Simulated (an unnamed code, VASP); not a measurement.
# One calculation of Sn2Sb3Te, two programs

```
Sn Sb Te
1.0
     4.43003    0.00000    0.00000
    -2.21501    3.83652    0.00000
     0.00000    0.00000   10.80129
Sn Sb Te
2 3 1
Direct
  0.33333 0.66667 0.17634
  0.66667 0.33333 0.82366
  0.33333 0.66667 0.66488
  0.00000 0.00000 0.50000
  0.66667 0.33333 0.33512
  0.00000 0.00000 0.00000
```

Alike in both runs: task single point; functional PBE; k mesh 6 × 6 × 2; occupations gaussian, width 0.2 eV; no spin polarisation.

|  | VASP | unnamed code |
| --- | --- | --- |
| version | VASP 6.6.1 | unnamed code |
| potentials or method | VASP PAW PBE potentials, release 64 (Sn_d, Sb, Te) | scalar-relativistic, plane waves, PAW |
| plane-wave cutoff (eV) | 520 | 420 |
| valence electrons in the cell | 49 | 89 |

|  | VASP | unnamed code | unnamed code less VASP |
| --- | --- | --- | --- |
| gap on the k mesh at the Fermi level (eV) | none | none | - |
| pressure (GPa) | 0.1 | 0.1 | +0.02 |
| traceless stress, the component that is largest in VASP (GPa) | 0.36 | 0.36 | -0.002 |
| rms of the force components (eV/Å) | 0.009 | 0.010 | +0.0005 |

Atom by atom the forces differ by 0.000 eV/Å (rms over components). A gap of «none» marks a metal or a gap that the smearing closes. The functional is the same, so the differences come from potentials, cutoffs and numerics. VASP's potentials hold 49 valence electrons a cell and the unnamed code's 89, so a difference there can come from the potentials and not from the codes.

Neither program's run includes spin-orbit coupling.

How long it took:

|  | VASP | unnamed code |
| --- | --- | --- |
| wall time | not given | 3.6 s |
| run on | 1 core | 4 threads |
| processor | virtual AMD Turin | Intel Xeon Platinum 8259CL (Skylake/Cascade Lake) |
| launch command | `mpirun -np 1 vasp_std > vasp.out` | `dft run input.yaml --threads 4 --pin off --max-ram 10240MiB --backend cpu --events-out ev --progress --plain --runs-dir out` |

Each time is that of a single run on a host shared with other jobs, which can slow it. A time includes anything else that the run computed. The unnamed code was a development build.
